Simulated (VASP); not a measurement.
# B3C (Pm-3m) in VASP: single point with PBE

Aim: the single point of B3C with PBE.

All numbers are computed with VASP 6.6.1; they aren't measurements. Logs are shortened: lines on timing, memory, paths and dates and some standing lists are left out, and cuts for length are marked.

**1. The cell of the first run**

It takes space group Pm-3m (No. 221, cubic). The conventional cell has a = 4.538 Å, b = 4.538 Å, c = 4.538 Å, α = 90.00°, β = 90.00°, γ = 90.00°. Within 2.0 Å of B (site symmetry 4mm) lie 1 C at 1.51 Å and 1 B at 1.52 Å. C (site symmetry m-3m) has 6 B at 1.51 Å within 2.0 Å. Within 4.3 Å of C (site symmetry m-3m) lie 24 B at 3.30 Å and 8 C at 3.93 Å.

The cell was generated, and may not be a known phase.

**2. Single point, PBE**

INCAR

```
ALGO     = Normal         # electronic algorithm
EDIFF    = 1E-6           # SCF threshold, eV
ENCUT    = 600            # plane-wave cutoff, eV
GGA      = PE             # functional
GGA_COMPAT= F            
ISIF     = 2              # what is computed and relaxed
ISMEAR   = 0              # smearing method
LASPH    = T              # aspherical terms in the spheres
LCHARG   = F              # write CHGCAR
LREAL    = F              # projectors in reciprocal space
LWAVE    = F              # write WAVECAR
NBANDS   = 23             # bands
NELM     = 120            # most SCF steps
PREC     = Accurate       # precision mode
SIGMA    = 0.2            # smearing width, eV
```

KPOINTS

```
k-points
0
Gamma
  4 4 4
```

POSCAR

```
B3C
1.0
    4.5379785605      0.0000000000      0.0000000000
    0.0000000000      4.5379785605      0.0000000000
    0.0000000000      0.0000000000      4.5379785605
B C
6 2
Direct
    0.6675543609      0.0000000000      0.0000000000
    0.3324456391      0.0000000000      0.0000000000
    0.0000000000      0.6675543609      0.0000000000
    0.0000000000      0.3324456391      0.0000000000
    0.0000000000      0.0000000000      0.6675543609
    0.0000000000      0.0000000000      0.3324456391
    0.0000000000      0.0000000000      0.0000000000
    0.5000000000      0.5000000000      0.5000000000
```

Potentials or basis: VASP PAW PBE potentials, release 64 (B, C).

Started as:

```bash
$ cat potpaw_PBE.64/B/POTCAR potpaw_PBE.64/C/POTCAR > POTCAR
$ mpirun -np 1 vasp_std > vasp.out
```

OUTCAR:

```text
EDIFF = 1E-6
   ENCUT = 600
   GGA = PE
   ISIF = 2
   ISMEAR = 0
   LASPH = T
   LREAL = F
   NELM = 120
   PREC = Accurate

 ion  position               nearest neighbor table
   1  0.668  0.000  0.000-   7 1.51   2 1.52   4 2.13   5 2.13   6 2.13   3 2.13
   2  0.332  0.000  0.000-   7 1.51   1 1.52   4 2.13   5 2.13   6 2.13   3 2.13
   3  0.000  0.668  0.000-   7 1.51   4 1.52   1 2.13   5 2.13   6 2.13   2 2.13
   4  0.000  0.332  0.000-   7 1.51   3 1.52   1 2.13   5 2.13   6 2.13   2 2.13
   5  0.000  0.000  0.668-   7 1.51   6 1.52   3 2.13   4 2.13   1 2.13   2 2.13
   6  0.000  0.000  0.332-   7 1.51   5 1.52   3 2.13   4 2.13   1 2.13   2 2.13
   7  0.000  0.000  0.000-   1 1.51   2 1.51   3 1.51   4 1.51   5 1.51   6 1.51
   8  0.500  0.500  0.500-

  LATTYP: Found a simple cubic cell.
 ALAT       =     4.5379785605

  Lattice vectors:

 A1 = (   4.5379785605,   0.0000000000,   0.0000000000)
 A2 = (   0.0000000000,   4.5379785605,   0.0000000000)
 A3 = (   0.0000000000,   0.0000000000,   4.5379785605)

Analysis of symmetry for initial positions (statically):
=====================================================================
 Subroutine PRICEL returns:
 Original cell was already a primitive cell.

 Routine SETGRP: Setting up the symmetry group for a
 simple cubic supercell.

 Subroutine GETGRP returns: Found 48 space group operations
 (whereof 48 operations were pure point group operations)
 out of a pool of 48 trial point group operations.

The static configuration has the point symmetry O_h .

Analysis of symmetry for dynamics (positions and initial velocities):
=====================================================================
 Subroutine PRICEL returns:
 Original cell was already a primitive cell.

 Routine SETGRP: Setting up the symmetry group for a
 simple cubic supercell.

 Subroutine GETGRP returns: Found 48 space group operations
 (whereof 48 operations were pure point group operations)
 out of a pool of 48 trial point group operations.

The dynamic configuration has the point symmetry O_h .

 Subroutine INISYM returns: Found 48 space group operations
 (whereof 48 operations are pure point group operations),
 and found     1 'primitive' translations

----------------------------------------------------------------------------------------

                                     Primitive cell

  volume of cell :      93.4517

  direct lattice vectors                    reciprocal lattice vectors
     4.537978561  0.000000000  0.000000000     0.220362434  0.000000000  0.000000000
     0.000000000  4.537978561  0.000000000     0.000000000  0.220362434  0.000000000
     0.000000000  0.000000000  4.537978561     0.000000000  0.000000000  0.220362434

  length of vectors
     4.537978561  4.537978561  4.537978561     0.220362434  0.220362434  0.220362434

  position of ions in fractional coordinates (direct lattice)
     0.667554361  0.000000000  0.000000000
     0.332445639  0.000000000  0.000000000
     0.000000000  0.667554361  0.000000000
     0.000000000  0.332445639  0.000000000
     0.000000000  0.000000000  0.667554361
     0.000000000  0.000000000  0.332445639
     0.000000000  0.000000000  0.000000000
     0.500000000  0.500000000  0.500000000

  ion indices of the primitive-cell ions
   primitive index   ion index
                 1           1
                 2           2
                 3           3
                 4           4
                 5           5
                 6           6
                 7           7
                 8           8

----------------------------------------------------------------------------------------

 KPOINTS: k-points

Automatic generation of k-mesh.
 Grid dimensions read from file:
 generate k-points for:    4    4    4

 Generating k-lattice:

  Cartesian coordinates                     Fractional coordinates (reciprocal lattice)
     0.055090608  0.000000000  0.000000000     0.250000000  0.000000000  0.000000000
     0.000000000  0.055090608  0.000000000     0.000000000  0.250000000  0.000000000
     0.000000000  0.000000000  0.055090608     0.000000000  0.000000000  0.250000000

  Length of vectors
     0.055090608  0.055090608  0.055090608

  Shift w.r.t. Gamma in fractional coordinates (k-lattice)
     0.000000000  0.000000000  0.000000000

 Subroutine IBZKPT returns following result:
 ===========================================

 Found     10 irreducible k-points:

 Following reciprocal coordinates:
            Coordinates               Weight
  0.000000  0.000000  0.000000      1.000000
  0.250000  0.000000  0.000000      6.000000
  0.500000  0.000000  0.000000      3.000000
  0.250000  0.250000  0.000000     12.000000
  0.500000  0.250000  0.000000     12.000000
  0.500000  0.500000  0.000000      3.000000
  0.250000  0.250000  0.250000      8.000000
  0.500000  0.250000  0.250000     12.000000
  0.500000  0.500000  0.250000      6.000000
  0.500000  0.500000  0.500000      1.000000
   k-points           NKPTS =     10   k-points in BZ     NKDIM =     10   number of bands    NBANDS=     23
   number of dos      NEDOS =    301   number of ions     NIONS =      8
   total plane-waves  NPLWV =  46656
   dimension x,y,z NGX =    36 NGY =   36 NGZ =   36
   dimension x,y,z NGXF=    72 NGYF=   72 NGZF=   72
   ions per type =               6   2
   NGX,Y,Z   is equivalent  to a cutoff of  13.19, 13.19, 13.19 a.u.
   NGXF,Y,Z  is equivalent  to a cutoff of  26.38, 26.38, 26.38 a.u.
 SYSTEM =  unknown system
   PREC   = accura    normal or accurate (medium, high low for compatibility)
   ISTART =      0    job   : 0-new  1-cont  2-samecut
   ICHARG =      2    charge: 1-file 2-atom 10-const
   ISPIN  =      1    spin polarized calculation?
   LNONCOLLINEAR =      F non collinear calculations
   LSORBIT =      F    spin-orbit coupling
   LASPH  =      T    aspherical Exc in radial PAW
   ENCUT  =  600.0 eV  44.10 Ry    6.64 a.u.   9.06  9.06  9.06*2*pi/ulx,y,z
   NELM   =    120;   NELMIN=  2; NELMDL= -5     # of ELM steps
   EDIFF  = 0.1E-05   stopping-criterion for ELM
   LREAL  =      F    real-space projection
   EDIFFG = 0.1E-04   stopping-criterion for IOM
   NSW    =      0    number of steps for IOM
   IBRION =     -1    ionic relax: 0-MD 1-quasi-New 2-CG
   NFREE  =      0    steps in history (QN), initial steepest desc. (CG)
   ISIF   =      2    stress and relaxation
   ISYM   =      2    0-nonsym 1-usesym 2-fastsym
   POTIM  = 0.5000    time-step for ionic-motion
   TEBEG  =    0.0;   TEEND  =   0.0 temperature during run
   PSTRESS=    0.0 pullay stress
   NELECT =      26.0000    total number of electrons
   NUPDOWN=      -1.0000    fix difference up-down
   EMIN   =  10.00;   EMAX   =-10.00  energy-range for DOS
   EFERMI =   0.00;   METHOD = LEGACY
   ISMEAR =     0;   SIGMA  =   0.20  broadening in eV -4-tet -1-fermi 0-gaus
   EFERMI_NEDOS =   21; number of points for ismear=-14 and -15
   IALGO  =     38    algorithm
   IMIX   =      4    mixing-type and parameters
     AMIX     =   0.40;   BMIX     =  1.00
     AMIX_MAG =   1.60;   BMIX_MAG =  1.00
  volume/ion in A,a.u.               =      11.68        78.83
  Fermi-wavevector in a.u.,A,eV,Ry     =   1.068735  2.019617 15.540510  1.142195
  Thomas-Fermi vector in A             =   2.204393
   LORBIT       =      0    0 simple, 1 ext, 2 COOP (PROOUT), +10 PAW based schemes
   GGA     = PE    functional components
   LHFCALC =     F    Hartree Fock is set to
   AEXX    =    0.0000 exact exchange contribution
   IVDW    =     0    specifies the selected vdW correction
   LEPSILON=     F    determine dielectric tensor
   LRPA    =     F    only Hartree local field effects (RPA)
 non-spin polarized calculation
 Gauss-broadening in eV      SIGMA  =   0.20
  energy-cutoff  :      600.00
  volume of cell :       93.45
 maximum number of plane-waves:      3136
   NGX = 19   NGY = 19   NGZ = 19

 number of electron      26.0000000 magnetization

 Free energy of the ion-electron system (eV)
  ---------------------------------------------------
  ext. energy  EPLUGINS =         0.00000000
  ---------------------------------------------------
  free energy    TOTEN  =       -39.98529110 eV

  energy without entropy =      -39.86167480  energy(sigma->0) =      -39.92348295

 E-fermi :   2.8851     XC(G=0):  -9.4869

 val. band max:        2.8494517046   @ k =   0.5000   0.0000   0.0000
 cond. band min:       2.9080527686   @ k =   0.0000   0.0000   0.0000
 fundamental gap:      0.0586010639
 Fermi energy:         2.8850828727

 k-point     1 :       0.0000    0.0000    0.0000
  band No.  band energies     occupation
      1     -17.2087      2.00000
      2      -9.3947      2.00000
      3      -9.3947      2.00000
      4      -9.3947      2.00000
      5      -7.0022      2.00000
      6      -4.7733      2.00000
[... 15 lines left out ...]
     22       6.3758      0.00000
     23       9.4297      0.00000

 k-point     2 :       0.2500    0.0000    0.0000
  band No.  band energies     occupation
      1     -17.1869      2.00000
      2      -9.7002      2.00000
      3      -9.3432      2.00000
      4      -9.3432      2.00000
      5      -6.5801      2.00000
      6      -5.0026      2.00000
[... 15 lines left out ...]
     22       6.5308      0.00000
     23       9.2904      0.00000

 k-point     3 :       0.5000    0.0000    0.0000
  band No.  band energies     occupation
      1     -17.1646      2.00000
      2      -9.9499      2.00000
      3      -9.2899      2.00000
      4      -9.2899      2.00000
      5      -5.8069      2.00000
      6      -5.7601      2.00000
[... 15 lines left out ...]
     22       8.1355      0.00000
     23       9.4153      0.00000
[... 131 lines left out ...]
 k-point     9 :       0.5000    0.5000    0.2500
  band No.  band energies     occupation
      1     -17.1062      2.00000
      2      -9.7147      2.00000
      3      -9.7147      2.00000
      4      -9.4342      2.00000
      5      -5.7671      2.00000
      6      -4.6964      2.00000
[... 15 lines left out ...]
     22       8.5720      0.00000
     23       8.5724      0.00000

 k-point    10 :       0.5000    0.5000    0.5000
  band No.  band energies     occupation
      1     -17.0875      2.00000
      2      -9.6475      2.00000
      3      -9.6475      2.00000
      4      -9.6475      2.00000
      5      -5.6315      2.00000
      6      -4.2322      2.00000
[... 15 lines left out ...]
     22       8.5004      0.00000
     23       8.5006      0.00000

------------------------ aborting loop because EDIFF is reached ----------------------------------------

  FORCE on cell =-STRESS in cart. coord.  units (eV):
  Direction    XX          YY          ZZ          XY          YZ          ZX
  --------------------------------------------------------------------------------------
  -------------------------------------------------------------------------------------
  Total        0.1317102      0.1317102      0.1317102     -0.0000000      0.0000000      0.0000000
  in kB        2.2580969      2.2580969      2.2580969     -0.0000000      0.0000000      0.0000000
  external PRESSURE =       2.2580969 kB  Pullay stress =       0.0000000 kB

 VOLUME and BASIS-vectors are now :
 -----------------------------------------------------------------------------
  energy-cutoff  :      600.00
  volume of cell :       93.45
      direct lattice vectors                 reciprocal lattice vectors
     4.537978561  0.000000000  0.000000000     0.220362434  0.000000000  0.000000000
     0.000000000  4.537978561  0.000000000     0.000000000  0.220362434  0.000000000
     0.000000000  0.000000000  4.537978561     0.000000000  0.000000000  0.220362434

 POSITION                                       TOTAL-FORCE (eV/Angst)
 -----------------------------------------------------------------------------------
      3.02935      0.00000      0.00000        -0.005988     -0.000000      0.000000
      1.50863      0.00000      0.00000         0.005988      0.000000     -0.000000
      0.00000      3.02935      0.00000         0.000000     -0.005988      0.000000
      0.00000      1.50863      0.00000         0.000000      0.005988     -0.000000
      0.00000      0.00000      3.02935         0.000000      0.000000     -0.005988
      0.00000      0.00000      1.50863         0.000000     -0.000000      0.005988
      0.00000      0.00000      0.00000         0.000000      0.000000      0.000000
      2.26899      2.26899      2.26899         0.000000      0.000000      0.000000
 -----------------------------------------------------------------------------------
    total drift:                               -0.000000      0.000000      0.000000

  FREE ENERGIE OF THE ION-ELECTRON SYSTEM (eV)
  ---------------------------------------------------
  free  energy   TOTEN  =       -39.9852910984 eV

  energy  without entropy=      -39.8616748010  energy(sigma->0) =      -39.92348295
```

Wall time 24 s (1 thread of Intel Xeon (Emerald Rapids), shared host); peak memory 0.2 GiB.

What came out:

```
Free energy            : -39.9853 eV
Pressure               : 0.2 GPa
Largest force          : 0.006 eV/Å
Band gap on the k mesh : zero (bands 13 and 14 overlap by 1.67 eV)
```

Forces on the atoms (eV/Å):
```
B   -0.006  0.000  0.000
B    0.006  0.000  0.000
B    0.000 -0.006  0.000
B    0.000  0.006  0.000
B    0.000  0.000 -0.006
B    0.000  0.000  0.006
C    0.000  0.000  0.000
C    0.000  0.000  0.000
```

The gap in the log of VASP goes by the Fermi energy; the results here count the filled bands.